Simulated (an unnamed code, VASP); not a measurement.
## One calculation of Al2GaN3, two programs

File INCAR:

```
ALGO = Normal ; EDIFF = 1E-6
EDIFFG = -0.01 ; ENCUT = 600
GGA = PE ; IBRION = 2
ISIF = 3 ; ISMEAR = 0
LASPH = T ; LCHARG = F
LREAL = F ; LWAVE = F
NELM = 100 ; NSW = 100
PREC = Accurate ; SIGMA = 0.02
```

KPOINTS

```
k-points
0
Gamma
  12 12 4
```

Contents of POSCAR:

```
Al2GaN3
1.0
    3.1478123476      0.0000000000      0.0000000000
   -1.5739061738      2.7260854593      0.0000000000
    0.0000000000      0.0000000000      7.7096011885
Al Ga N
2 1 3
Direct
    0.0000000000      0.0000000000      0.9975844605
    0.3333333333      0.6666666667      0.6695910813
    0.6666666667      0.3333333333      0.3329170660
    0.6666666667      0.3333333333      0.0764188762
    0.3333333333      0.6666666667      0.4235279912
    0.0000000000      0.0000000000      0.7499605248
```

Input for the unnamed code:

```yaml
crystal:
  lattice:
    - [3.1478123476, 0.0, 0.0]
    - [-1.5739061738, 2.7260854593, 0.0]
    - [0.0, 0.0, 7.7096011885]
  atoms:
    - { symbol: Al, position: [0.0, 0.0, 0.9975844605] }
    - { symbol: Al, position: [0.3333333333, 0.6666666667, 0.6695910813] }
    - { symbol: Ga, position: [0.6666666667, 0.3333333333, 0.332917066] }
    - { symbol: "N", position: [0.6666666667, 0.3333333333, 0.0764188762] }
    - { symbol: "N", position: [0.3333333333, 0.6666666667, 0.4235279912] }
    - { symbol: "N", position: [0.0, 0.0, 0.7499605248] }
basis:
  ecutwfc: 420
kpoints:
  mp_grid: { grid: [12, 12, 4] }
hamiltonian:
  xc: pbe
scf:
  occupations: { method: gaussian, width: 0.02 }
output:
  forces: true
  stress: true
  eigenvalues: true
  write_density: true
  write_potential: true
  elf: true
  volumetric_format: npy
relax:
  adjacent_minimum: "off"
  f_tol: 0.01
  max_steps: 80
  cell: { stress_tol: 0.05 }
```

Alike in both runs: task relaxation of cell and atoms; functional PBE; k mesh 12 × 12 × 4; occupations gaussian, width 0.02 eV; no spin polarisation.

|  | VASP | unnamed code |
| --- | --- | --- |
| version | VASP 6.6.1 | unnamed code |
| potentials or method | VASP PAW PBE potentials, release 64 (Al, Ga_d, N), cutoff 600 eV | scalar-relativistic, plane waves, PAW |
| valence electrons in the cell | 34 | 34 |

|  | VASP | unnamed code | unnamed code less VASP |
| --- | --- | --- | --- |
| gap on the k mesh at the Fermi level, each at its own relaxed structure (eV) | 2.84 | 2.82 | -0.020 |
| relaxed volume (Å³/atom) | 11.01 | 11.03 | +0.017 |
| relaxed cell length with the largest relative difference (Å) | 7.707 | 7.711 | +0.0043 |

Cost of the runs:

- unnamed code: 42 s of wall time on 1 thread of an Arm Neoverse V1, started by `dft run input.yaml --threads 1 --pin off --max-ram 2560MiB --backend cpu --events-out ev --progress --plain --runs-dir out`.

Each run was timed once on a host shared with other jobs, which can slow it. The unnamed code's time covers its whole relaxation, of 3 steps. The unnamed code was a development build.
